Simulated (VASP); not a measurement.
# Ga (Cmce) in VASP: settings compared

Aim: see how the results for Ga move with the level of theory and the settings. Levels: HSE06, PBE. Tasks: single point.

Everything below comes from runs of VASP 6.6.1. Logs are shortened: lines on timing, memory, paths and dates and some standing lists are left out, and cuts for length are marked.

**1. The cell of the first run**

It takes space group Cmce (No. 64, orthorhombic). The conventional cell has a = 4.622 Å, b = 7.746 Å, c = 4.546 Å, α = 90.00°, β = 90.00°, γ = 90.00°. Ga (site symmetry m) has 7 Ga at 2.53 to 2.84 Å within 3.3 Å.

**2. Single point, HSE06**

Input file POSCAR:

```
Ga
1.0
    2.3107965883     -3.8729245011      0.0000000000
    2.3107965883      3.8729245011      0.0000000000
    0.0000000000      0.0000000000      4.5463106629
Ga
4
Direct
    0.8442122842      0.1557877158      0.0839450123
    0.6557877158      0.3442122842      0.5839450123
    0.1557877158      0.8442122842      0.9160549877
    0.3442122842      0.6557877158      0.4160549877
```

Input file INCAR.step1:

```
SYSTEM = Ga
PREC = Accurate
ENCUT = 520
EDIFF = 1E-5
ISMEAR = -1
SIGMA = 0.1
LREAL = .FALSE.
LASPH = .TRUE.
NELM = 60
ALGO = Normal
ISIF = 2
LWAVE = .TRUE.
LCHARG = .FALSE.
GGA = PE
NBANDS = 34
KPAR = 4
```

Input file INCAR.step2:

```
SYSTEM = Ga
PREC = Accurate
ENCUT = 520
EDIFF = 1E-6
ISMEAR = -1
SIGMA = 0.1
LREAL = .FALSE.
LASPH = .TRUE.
NELM = 60
ALGO = Normal
ISIF = 2
LWAVE = .FALSE.
LCHARG = .FALSE.
GGA = PE
LHFCALC = .TRUE.
HFSCREEN = 0.2079
PRECFOCK = Normal
ISTART = 1
NBANDS = 34
KPAR = 4
```

Input file KPOINTS:

```
regular mesh
0
G
  4 4 4
  0 0 0
```

Potentials or basis: VASP PAW PBE potentials, release 64 (Ga_d).

Command:

```console
cat potpaw_PBE.64/Ga_d/POTCAR > POTCAR
cp INCAR.step1 INCAR
mpirun -np 4 vasp_std > vasp.out
cp INCAR.step2 INCAR
mpirun -np 4 vasp_std > vasp.out
```

OUTCAR:

```text
SYSTEM = Ga
   PREC = Accurate
   ENCUT = 520
   EDIFF = 1E-6
   ISMEAR = -1
   LREAL = .FALSE.
   LASPH = .TRUE.
   NELM = 60
   ISIF = 2
   GGA = PE
   LHFCALC = .TRUE.
   HFSCREEN = 0.2079
   PRECFOCK = Normal
   ISTART = 1

 ion  position               nearest neighbor table
   1  0.844  0.156  0.084-   3 2.53   2 2.70   2 2.70   4 2.76   4 2.76   3 2.84   3 2.84
   2  0.656  0.344  0.584-   4 2.53   1 2.70   1 2.70   3 2.76   3 2.76   4 2.84   4 2.84
   3  0.156  0.844  0.916-   1 2.53   4 2.70   4 2.70   2 2.76   2 2.76   1 2.84   1 2.84
   4  0.344  0.656  0.416-   2 2.53   3 2.70   3 2.70   1 2.76   1 2.76   2 2.84   2 2.84

  LATTYP: Found a base centered orthorhombic cell.
 ALAT       =     4.6215931766
 B/A-ratio  =     1.6760127312
 C/A-ratio  =     0.9837107009

  Lattice vectors:

 A1 = (   2.3107965883,  -3.8729245011,   0.0000000000)
 A2 = (   2.3107965883,   3.8729245011,   0.0000000000)
 A3 = (   0.0000000000,   0.0000000000,   4.5463106629)

Analysis of symmetry for initial positions (statically):
=====================================================================
 Subroutine PRICEL returns:
 Original cell was already a primitive cell.

 Routine SETGRP: Setting up the symmetry group for a
 base centered orthorhombic supercell.

 Subroutine GETGRP returns: Found  8 space group operations
 (whereof  4 operations were pure point group operations)
 out of a pool of  8 trial point group operations.

The static configuration has the point symmetry C_2h.
 The point group associated with its full space group is D_2h.

Analysis of symmetry for dynamics (positions and initial velocities):
=====================================================================
 Subroutine PRICEL returns:
 Original cell was already a primitive cell.

 Routine SETGRP: Setting up the symmetry group for a
 base centered orthorhombic supercell.

 Subroutine GETGRP returns: Found  8 space group operations
 (whereof  4 operations were pure point group operations)
 out of a pool of  8 trial point group operations.

The dynamic configuration has the point symmetry C_2h.
 The point group associated with its full space group is D_2h.

 Subroutine INISYM returns: Found  8 space group operations
 (whereof  4 operations are pure point group operations),
 and found     1 'primitive' translations

----------------------------------------------------------------------------------------

                                     Primitive cell

  volume of cell :      81.3748

  direct lattice vectors                    reciprocal lattice vectors
     2.310796588 -3.872924501  0.000000000     0.216375601 -0.129101406  0.000000000
     2.310796588  3.872924501  0.000000000     0.216375601  0.129101406  0.000000000
     0.000000000  0.000000000  4.546310663     0.000000000  0.000000000  0.219958572

  length of vectors
     4.509914086  4.509914086  4.546310663     0.251963437  0.251963437  0.219958572

  position of ions in fractional coordinates (direct lattice)
     0.844212284  0.155787716  0.083945012
     0.655787716  0.344212284  0.583945012
     0.155787716  0.844212284  0.916054988
     0.344212284  0.655787716  0.416054988

  ion indices of the primitive-cell ions
   primitive index   ion index
                 1           1
                 2           2
                 3           3
                 4           4

----------------------------------------------------------------------------------------

 KPOINTS: regular mesh

Automatic generation of k-mesh.
 Grid dimensions read from file:
 generate k-points for:    4    4    4

 Generating k-lattice:

  Cartesian coordinates                     Fractional coordinates (reciprocal lattice)
     0.054093900 -0.032275352  0.000000000     0.250000000  0.000000000  0.000000000
     0.054093900  0.032275352  0.000000000     0.000000000  0.250000000  0.000000000
     0.000000000  0.000000000  0.054989643     0.000000000  0.000000000  0.250000000

  Length of vectors
     0.062990859  0.062990859  0.054989643

  Shift w.r.t. Gamma in fractional coordinates (k-lattice)
     0.000000000  0.000000000  0.000000000

 Subroutine IBZKPT returns following result:
 ===========================================

 Found     21 irreducible k-points:

 Following reciprocal coordinates:
            Coordinates               Weight
  0.000000  0.000000  0.000000      1.000000
  0.250000  0.000000  0.000000      4.000000
  0.500000  0.000000  0.000000      2.000000
  0.250000  0.250000  0.000000      2.000000
  0.500000  0.250000  0.000000      4.000000
 -0.250000  0.250000  0.000000      2.000000
[... 13 lines left out ...]
 -0.250000  0.250000  0.500000      2.000000
  0.500000  0.500000  0.500000      1.000000
   k-points           NKPTS =     21   k-points in BZ     NKDIM =     64   number of bands    NBANDS=     34
   number of dos      NEDOS =    301   number of ions     NIONS =      4
   total plane-waves  NPLWV =  46656
   dimension x,y,z NGX =    36 NGY =   36 NGZ =   36
   dimension x,y,z NGXF=    72 NGYF=   72 NGZF=   72
   ions per type =               4
   NGX,Y,Z   is equivalent  to a cutoff of  13.27, 13.27, 13.16 a.u.
   NGXF,Y,Z  is equivalent  to a cutoff of  26.54, 26.54, 26.33 a.u.
 SYSTEM =  Ga
   PREC   = accura    normal or accurate (medium, high low for compatibility)
   ISTART =      1    job   : 0-new  1-cont  2-samecut
   ICHARG =      0    charge: 1-file 2-atom 10-const
   ISPIN  =      1    spin polarized calculation?
   LNONCOLLINEAR =      F non collinear calculations
   LSORBIT =      F    spin-orbit coupling
   LASPH  =      T    aspherical Exc in radial PAW
   ENCUT  =  520.0 eV  38.22 Ry    6.18 a.u.   8.39  8.39  8.45*2*pi/ulx,y,z
   NELM   =     60;   NELMIN=  2; NELMDL=  0     # of ELM steps
   EDIFF  = 0.1E-05   stopping-criterion for ELM
   LREAL  =      F    real-space projection
   EDIFFG = 0.1E-04   stopping-criterion for IOM
   NSW    =      0    number of steps for IOM
   IBRION =     -1    ionic relax: 0-MD 1-quasi-New 2-CG
   NFREE  =      0    steps in history (QN), initial steepest desc. (CG)
   ISIF   =      2    stress and relaxation
   ISYM   =      3    0-nonsym 1-usesym 2-fastsym
   POTIM  = 0.5000    time-step for ionic-motion
   TEBEG  =    0.0;   TEEND  =   0.0 temperature during run
   PSTRESS=    0.0 pullay stress
   NELECT =      52.0000    total number of electrons
   NUPDOWN=      -1.0000    fix difference up-down
   EMIN   =  10.00;   EMAX   =-10.00  energy-range for DOS
   EFERMI =   0.00;   METHOD = LEGACY
   ISMEAR =    -1;   SIGMA  =   0.10  broadening in eV -4-tet -1-fermi 0-gaus
   EFERMI_NEDOS =   21; number of points for ismear=-14 and -15
   IALGO  =     38    algorithm
   IMIX   =      1    mixing-type and parameters
     AMIX     =   0.40;   BMIX     =  1.00
     AMIX_MAG =   1.60;   BMIX_MAG =  1.00
  volume/ion in A,a.u.               =      20.34       137.29
  Fermi-wavevector in a.u.,A,eV,Ry     =   1.410087  2.664679 27.053091  1.988346
  Thomas-Fermi vector in A             =   2.532077
   LORBIT       =      0    0 simple, 1 ext, 2 COOP (PROOUT), +10 PAW based schemes
   GGA     = PE    functional components
   LHFCALC =     T    Hartree Fock is set to
   PRECFOCK=normal    Normal, Fast or Accurate (Low or Medium for compatibility)
   ENCUT4O =  -1.0   cutoff for four orbital integrals eV
   NKREDX  =     1    reduce k-point grid by
   NKREDY  =     1    reduce k-point grid by
   NKREDZ  =     1    reduce k-point grid by
   AEXX    =    0.2500 exact exchange contribution
   HFSCREEN=    0.2079 screening length (either q_TF or 0.3 A-1)
   HFSCREENC=   0.2079 screening length for correlation (either q_TF or 0.3 A-1)
   ENCUTFOCK=  -1.0 apply spherical cutoff to Coloumb kernel
   IVDW    =     0    specifies the selected vdW correction
   LEPSILON=     F    determine dielectric tensor
   LRPA    =     F    only Hartree local field effects (RPA)
 non-spin polarized calculation
  energy-cutoff  :      520.00
  volume of cell :       81.37
 maximum number of plane-waves:      2216
 NGX is ok and might be reduce to    36

 number of electron      52.0000004 magnetization

 Free energy of the ion-electron system (eV)
  ---------------------------------------------------
  ext. energy  EPLUGINS =         0.00000000
  ---------------------------------------------------
  free energy    TOTEN  =       -13.42505723 eV

  energy without entropy =      -13.39812309  energy(sigma->0) =      -13.41159016

 E-fermi :   4.6095     XC(G=0):  -8.6453

 val. band max:        4.5974958495   @ k =   0.0000   0.0000   0.5000
 cond. band min:       4.6754176511   @ k =   0.2500   0.2500   0.0000
 fundamental gap:      0.0779218016
 Fermi energy:         4.6095166786

 k-point     1 :       0.0000    0.0000    0.0000
  band No.  band energies     occupation
      1     -13.3197      2.00000
      2     -13.3169      2.00000
      3     -13.2911      2.00000
      4     -13.2781      2.00000
      5     -13.2500      2.00000
      6     -13.2304      2.00000
[... 26 lines left out ...]
     33      12.0909      0.00000
     34      12.6066      0.00000

 k-point     2 :       0.2500    0.0000    0.0000
  band No.  band energies     occupation
      1     -13.3224      2.00000
      2     -13.3029      2.00000
      3     -13.2994      2.00000
      4     -13.2897      2.00000
      5     -13.2390      2.00000
      6     -13.2131      2.00000
[... 26 lines left out ...]
     33      11.2312      0.00000
     34      12.2390      0.00000

 k-point     3 :       0.5000    0.0000    0.0000
  band No.  band energies     occupation
      1     -13.3190      2.00000
      2     -13.3190      2.00000
      3     -13.2798      2.00000
      4     -13.2798      2.00000
      5     -13.2526      2.00000
      6     -13.2525      2.00000
[... 26 lines left out ...]
     33      12.1533      0.00000
     34      12.1533      0.00000

 k-point     4 :       0.2500    0.2500    0.0000
  band No.  band energies     occupation
      1     -13.3522      2.00000
      2     -13.3015      2.00000
      3     -13.2973      2.00000
      4     -13.2851      2.00000
      5     -13.2727      2.00000
      6     -13.2054      2.00000
[... 26 lines left out ...]
     33      12.3256      0.00000
     34      13.1901      0.00000

 k-point     5 :       0.5000    0.2500    0.0000
  band No.  band energies     occupation
      1     -13.3570      2.00000
      2     -13.3300      2.00000
      3     -13.2926      2.00000
      4     -13.2606      2.00000
      5     -13.2432      2.00000
      6     -13.2301      2.00000
[... 510 lines left out ...]
 k-point    19 :       0.5000    0.2500    0.5000
  band No.  band energies     occupation
      1     -13.3288      2.00000
      2     -13.3288      2.00000
      3     -13.2975      2.00000
      4     -13.2975      2.00000
      5     -13.2334      2.00000
      6     -13.2334      2.00000
[... 26 lines left out ...]
     33      13.9825      0.00000
     34      13.9825      0.00000

 k-point    20 :      -0.2500    0.2500    0.5000
  band No.  band energies     occupation
      1     -13.3210      2.00000
      2     -13.3210      2.00000
      3     -13.2720      2.00000
      4     -13.2720      2.00000
      5     -13.2500      2.00000
      6     -13.2500      2.00000
[... 26 lines left out ...]
     33      12.4247      0.00000
     34      12.4247      0.00000

 k-point    21 :       0.5000    0.5000    0.5000
  band No.  band energies     occupation
      1     -13.3392      2.00000
      2     -13.3392      2.00000
      3     -13.2699      2.00000
      4     -13.2699      2.00000
      5     -13.2547      2.00000
      6     -13.2547      2.00000
[... 26 lines left out ...]
     33      14.1269      0.00000
     34      14.1269      0.00000

------------------------ aborting loop because EDIFF is reached ----------------------------------------

  FORCE on cell =-STRESS in cart. coord.  units (eV):
  Direction    XX          YY          ZZ          XY          YZ          ZX
  --------------------------------------------------------------------------------------
  -------------------------------------------------------------------------------------
  Total       -0.4502053     -1.0164872     -1.2209487      0.0000000      0.0000000      0.0000000
  in kB       -8.8640333    -20.0134824    -24.0390968      0.0000000      0.0000000      0.0000000
  external PRESSURE =     -17.6388708 kB  Pullay stress =       0.0000000 kB

 VOLUME and BASIS-vectors are now :
 -----------------------------------------------------------------------------
  energy-cutoff  :      520.00
  volume of cell :       81.37
      direct lattice vectors                 reciprocal lattice vectors
     2.310796588 -3.872924501  0.000000000     0.216375601 -0.129101406  0.000000000
     2.310796588  3.872924501  0.000000000     0.216375601  0.129101406  0.000000000
     0.000000000  0.000000000  4.546310663     0.000000000  0.000000000  0.219958572

 POSITION                                       TOTAL-FORCE (eV/Angst)
 -----------------------------------------------------------------------------------
      2.31080     -2.66622      0.38164         0.000000      0.117672     -0.003517
      2.31080     -1.20671      2.65480         0.000000     -0.117672     -0.003517
      2.31080      2.66622      4.16467         0.000000     -0.117672      0.003517
      2.31080      1.20671      1.89152         0.000000      0.117672      0.003517
 -----------------------------------------------------------------------------------
    total drift:                               -0.000002     -0.000001     -0.000000

  FREE ENERGIE OF THE ION-ELECTRON SYSTEM (eV)
  ---------------------------------------------------
  free  energy   TOTEN  =       -13.4250572336 eV

  energy  without entropy=      -13.3981230936  energy(sigma->0) =      -13.41159016
```

It took 84 min on 4 MPI ranks of Intel Xeon Platinum 8259CL at 2.50GHz (Skylake/Cascade Lake), shared host; peak memory 0.37 GiB.

Results:

```
Free energy            : -13.4251 eV
Pressure               : -1.8 GPa
Largest force          : 0.118 eV/Å
Band gap on the k mesh : zero (bands 26 and 27 overlap by 1.39 eV)
```

Forces in eV/Å, atoms in the order of the input:
```
Ga   0.000  0.118 -0.004
Ga   0.000 -0.118 -0.004
Ga   0.000 -0.118  0.004
Ga   0.000  0.118  0.004
```

Stress tensor (GPa, compression positive):
```
-0.89  0.00  0.00
 0.00 -2.00  0.00
 0.00  0.00 -2.40
```

Caveat: the k points lie up to 0.40 Å⁻¹ apart, too coarse for converged energies and pressures of a metal; the PAW data sets were made with another functional, which shifts forces and pressure a little.

**3. Single point, PBE (22.78 Å³/atom)**

This run uses another cell than the first one, of 22.78 Å³/atom.

Input file INCAR:

```
SYSTEM = Ga
  PREC = Accurate
  ENCUT = 520
  EDIFF = 1E-6
  ISMEAR = -1
  SIGMA = 0.1
  LREAL = .FALSE.
  LASPH = .TRUE.
  NELM = 100
  ALGO = Normal
  ISIF = 2
  LWAVE = .FALSE.
  LCHARG = .TRUE.
  GGA = PE
  LELF = .TRUE.
  LVHAR = .TRUE.
  NBANDS = 34
```

Input file KPOINTS:

```
regular mesh
0
G
  11 11 9
  0 0 0
```

Input file POSCAR:

```
Ga
1.0
    2.3997595332     -4.0220275765      0.0000000000
    2.3997595332      4.0220275765      0.0000000000
    0.0000000000      0.0000000000      4.7213381976
Ga
4
Direct
    0.8442122853      0.1557877147      0.0839450138
    0.6557877147      0.3442122853      0.5839450138
    0.1557877147      0.8442122853      0.9160549862
    0.3442122853      0.6557877147      0.4160549862
```

Potentials or basis: VASP PAW PBE potentials, release 64 (Ga_d).

Command:

```console
cat potpaw_PBE.64/Ga_d/POTCAR > POTCAR
mpirun -np 1 vasp_std > vasp.out
```

It took 10 min on 1 thread of AMD EPYC 7R13, shared host; peak memory 0.48 GiB.

It converged, with:

```yaml
Free_energy: -11.5060 eV
Pressure: -4.0 GPa
Largest_force: 0.082 eV/Å
Band_gap_on_the_k_mesh: zero (bands 26 and 27 overlap by 1.08 eV)
```

Forces in eV/Å, atoms in the order of the input:
```
Ga   0.000  0.082 -0.010
Ga   0.000 -0.082 -0.010
Ga   0.000 -0.082  0.010
Ga   0.000  0.082  0.010
```

Stress tensor (GPa, compression positive):
```
-4.08  0.00  0.00
 0.00 -4.14  0.00
 0.00  0.00 -3.85
```

Levels at points of the mesh, in eV from the Fermi level:
| k point | band 23 | band 24 | band 25 | band 26 | band 27 | band 28 | band 29 | band 30 |
| --- | --- | --- | --- | --- | --- | --- | --- | --- |
| (0.00, 0.00, 0.00) | -3.37 | -2.28 | -1.43 | -0.51 | 0.71 | 0.92 | 1.09 | 4.31 |

Caveat: the cell stands under tension.

(Continued in part 2 of 2.)

The gap in the log of VASP goes by the Fermi energy; the results here count the filled bands.